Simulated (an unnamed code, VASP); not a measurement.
## Two plane-wave programs on NbBiF

INCAR

```
SYSTEM = NbBiF
  PREC = Accurate
  ENCUT = 520
  EDIFF = 1E-6
  ISMEAR = 0
  SIGMA = 0.1
  LREAL = .False.
  LASPH = .True.
  NELM = 150
  ALGO = Normal
  ISIF = 2
  LWAVE = .False.
  LCHARG = .False.
  ISPIN = 2
  MAGMOM = 0.79 -0.03 -0.02
  LORBIT = 11
  LMAXMIX = 4
  GGA = PE
  NBANDS = 28
```

KPOINTS

```
regular mesh
0
Gamma
  6 6 4
  0 0 0
```

Contents of POSCAR:

```
NbBiF
1.0
    4.2213609000      0.0000000000      0.0000000000
   -2.1106804500      3.6558057700      0.0000000000
    0.0000000000      0.0000000000      4.5633234100
Nb Bi F
1 1 1
Direct
    0.3333333300      0.6666666700      0.5355600100
    0.6666666700      0.3333333300      0.4576970000
    0.0000000000      0.0000000000      0.0067440000
```

Input for the unnamed code:

```yaml
crystal:
  lattice:
    - [4.2213609, 0.0, 0.0]
    - [-2.11068045, 3.65580577, 0.0]
    - [0.0, 0.0, 4.56332341]
  atoms:
    - { symbol: Nb, position: [0.33333333, 0.66666667, 0.53556001] }
    - { symbol: Bi, position: [0.66666667, 0.33333333, 0.457697] }
    - { symbol: F, position: [0.0, 0.0, 0.006744] }
basis:
  ecutwfc: 420
kpoints:
  mp_grid: { grid: [6, 6, 4] }
hamiltonian:
  xc: pbe
scf:
  occupations: { method: gaussian, width: 0.1 }
  lower_state_search: "off"
output:
  forces: true
  stress: true
  eigenvalues: true
  populations: true
magnetization:
  spin_polarized: true
```

Change from the starting cell: species swapped into the BaInGe type (P3m1, No. 156).

Alike in both runs: task single point; functional PBE; k mesh 6 × 6 × 4; occupations gaussian, width 0.1 eV; collinear spin.

```csv
,VASP,unnamed code
version,VASP 6.6.1,unnamed code
potentials or method,"VASP PAW PBE potentials, release 64 (Nb_sv, Bi_d, F)","scalar-relativistic, plane waves, PAW"
plane-wave cutoff (eV),520,420
valence electrons in the cell,35,35
```

|  | VASP | unnamed code | unnamed code less VASP |
| --- | --- | --- | --- |
| gap on the k mesh at the Fermi level (eV) | none | none | - |
| pressure (GPa) | 20.2 | 20.5 | +0.27 |
| traceless stress, the component that is largest in VASP (GPa) | -23.73 | -23.79 | -0.060 |
| rms of the force components (eV/Å) | 1.116 | 1.122 | +0.0058 |
| net moment per atom (μB) | 0.33 | 0.33 | 0.000 |
| size of the moment on the site where the two differ most (μB) | 0.89 | 0.72 | -0.168 |

Site moments also hang on the region over which each program counts them. Atom by atom the forces differ by 0.006 eV/Å (rms over components). A gap of «none» marks a metal or a gap that the smearing closes. With one functional, cell and mesh, what is left measures potentials, basis and numerics. The unnamed code's warnings: no starting moments.

Spin-orbit coupling is off throughout.

Run times:

- unnamed code: 12 s of wall time on 1 thread of an Arm Neoverse V2, started by `dft run input.yaml --threads 1 --pin off --max-ram 2560MiB --backend cpu --events-out ev --progress --plain --runs-dir out`.

Each run was timed once on a shared host, so it is rough. A time includes anything else that the run computed. The unnamed code was a development build.
